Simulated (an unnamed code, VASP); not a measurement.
# One calculation of Re, two programs

```xyz
2
Lattice="2.7598 0.0000 0.0000 -1.3799 2.3901 0.0000 0.0000 0.0000 4.4572" Properties=species:S:1:pos:R:3 pbc="T T T"
Re    0.0000    1.5934    1.1143
Re    1.3799    0.7967    3.3429
```

Alike in both runs: task single point; functional r2SCAN; k mesh 13 × 13 × 7; occupations methfessel-paxton of order 1, width 1 eV; no spin polarisation.

|  | VASP | unnamed code |
| --- | --- | --- |
| version | VASP 6.6.1 | unnamed code |
| potentials or method | VASP PAW PBE potentials, release 64 (Re) | plane waves (500 eV) with PAW, scalar-relativistic |
| plane-wave cutoff (eV) | 520 | 500 |
| valence electrons in the cell | 14 | 30 |

VASP gave:

| Property | Result |
| --- | --- |
| pressure (GPa) | -0.2 |
| traceless stress, the component that is largest in VASP (GPa) | -0.58 |

Task: Estimate the unnamed code's values.

Result: Pressure (GPa): -0.2; traceless stress, the component that is largest in VASP (GPa): -0.53.

VASP's potentials were made for PBE, not for r2SCAN. With one functional, cell and mesh, what is left measures potentials, basis and numerics. VASP's potentials hold 14 valence electrons a cell and the unnamed code's 30, so a difference there can come from the potentials and not from the codes.

Neither program's run includes spin-orbit coupling.

Run times:

|  | VASP | unnamed code |
| --- | --- | --- |
| wall time | not given | 3.3 s |
| run on | 1 core | 2 threads |
| processor | Intel Xeon 6975P-C (Granite Rapids) | Arm Neoverse V1 |
| launch command | `mpirun -np 1 vasp_std > vasp.out` | `dft run input.yaml --threads 2 --pin off --max-ram 5120MiB --backend cpu --events-out ev --progress --plain --runs-dir out` |

Each time is that of a single run on a shared host, so it is rough. A time includes anything else that the run computed. The unnamed code was a development build.
